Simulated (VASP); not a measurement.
Write the native input for VASP 6.6.1 that does the following.

* Task: single point
* Functional: PBE
* Potentials or basis: VASP PAW PBE potentials, release 64 (Co, Si)
* Cutoff: 520 eV
* k mesh: 16 × 16 × 16
* Occupations: gaussian, width 0.15 eV
* Spin: no spin polarisation
* Dipole correction: no
* Further INCAR settings: ALGO = Normal; EDIFF = 1e-06; NBANDS = 16

The structure of CoSi2 lies in POSCAR:

```
CoSi2
1.0
    0.0000000000      2.8139360127      2.6799390597
    2.8139360127      0.0000000000      2.6799390597
    2.8139360127      2.8139360127      0.0000000000
Co Si
1 2
Direct
    0.0000000000      0.0000000000      0.0000000000
    0.2500000000      0.2500000000      0.2500000000
    0.7500000000      0.7500000000      0.7500000000
```

This cell differs from its parent crystal: strain +0.050 along x and y, +0.000 along z.

One way to write it, as run:

INCAR

```
SYSTEM = CoSi2
ALGO = Normal
EDIFF = 1E-6
ENCUT = 520
GGA = PE
ISIF = 2
ISMEAR = 0
LASPH = .TRUE.
LCHARG = .TRUE.
LELF = .TRUE.
LREAL = .FALSE.
LVHAR = .TRUE.
LWAVE = .FALSE.
NBANDS = 16
NELM = 80
PREC = Accurate
SIGMA = 0.15
```

KPOINTS

```
k-points
0
G
  16 16 16
  0 0 0
```

Potentials or basis: VASP PAW PBE potentials, release 64 (Co, Si).

Launch:

```sh
$ cat potpaw_PBE.64/Co/POTCAR potpaw_PBE.64/Si/POTCAR > POTCAR
$ mpirun -np 1 vasp_std > vasp.out
```

It gave:

```
Pressure               : -13.8 GPa
Band gap on the k mesh : zero (an odd number of electrons rules out a gap without spin polarisation)
```

Caveat: the cell differs from its parent crystal (strain +0.050 along x and y, +0.000 along z); the cell stands under tension; the run has no spin polarisation.

It took 5.7 min on 1 thread of Intel Xeon 8259CL, with other jobs on the host, peak memory 0.35 GiB.
